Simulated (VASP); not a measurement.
Write the native input for VASP 6.6.1 that does the following.

| Property | Result |
| --- | --- |
| Task | single point |
| Functional | PBE |
| Potentials or basis | VASP PAW PBE potentials, release 64 (Te, As) |
| Cutoff | 500 eV |
| k mesh | 6 × 4 × 4 |
| Occupations | gaussian, width 0.1 eV |
| Spin | no spin polarisation |
| Dipole correction | no |
| Further INCAR settings | ALGO = Normal; EDIFF = 1e-06; NBANDS = 16 |

The structure of Te2As lies in POSCAR:

```
Te2As
1.0
    3.1575185714      0.0000000000      0.0000000000
    0.0000000000      3.9661951754      0.0000000000
    0.0000000000      0.0000000000      7.4093800237
Te As
2 1
Direct
    0.0000000000      0.0000000000      0.2256210058
    0.0000000000      0.0000000000      0.7743789942
    0.0000000000      0.5000000000      0.5000000000
```

The cell was generated, and may not be a known phase.

One way to write it, as run:

INCAR

```
PREC = Accurate ; ENCUT = 500
EDIFF = 1E-6 ; ISMEAR = 0
SIGMA = 0.1 ; LREAL = F
LASPH = T ; NELM = 120
ALGO = Normal ; ISIF = 2
LWAVE = F ; LCHARG = F
GGA = PE ; NBANDS = 16
GGA_COMPAT = F
```

KPOINTS

```
Automatic mesh
0
Gamma
  6 4 4
```

Potentials or basis: VASP PAW PBE potentials, release 64 (Te, As).

Command:

```bash
$ cat potpaw_PBE.64/Te/POTCAR potpaw_PBE.64/As/POTCAR > POTCAR
$ mpirun -np 1 vasp_std > vasp.out
```

Results of the run:

The pressure is 0.3 GPa. The largest force is 0.183 eV/Å and the band gap on the k mesh is zero (an odd number of electrons rules out a gap without spin polarisation).

Caveat: the k points lie up to 0.40 Å⁻¹ apart, too coarse for converged energies and pressures of a metal; spin-orbit coupling is left out, which moves the levels of the heavy elements; an odd number of electrons without spin polarisation forces a metal; a magnetic or distorted state may lie lower.

Run time: 45 s on 1 thread of Intel Xeon 8481C (shared host), peak memory 0.21 GiB.
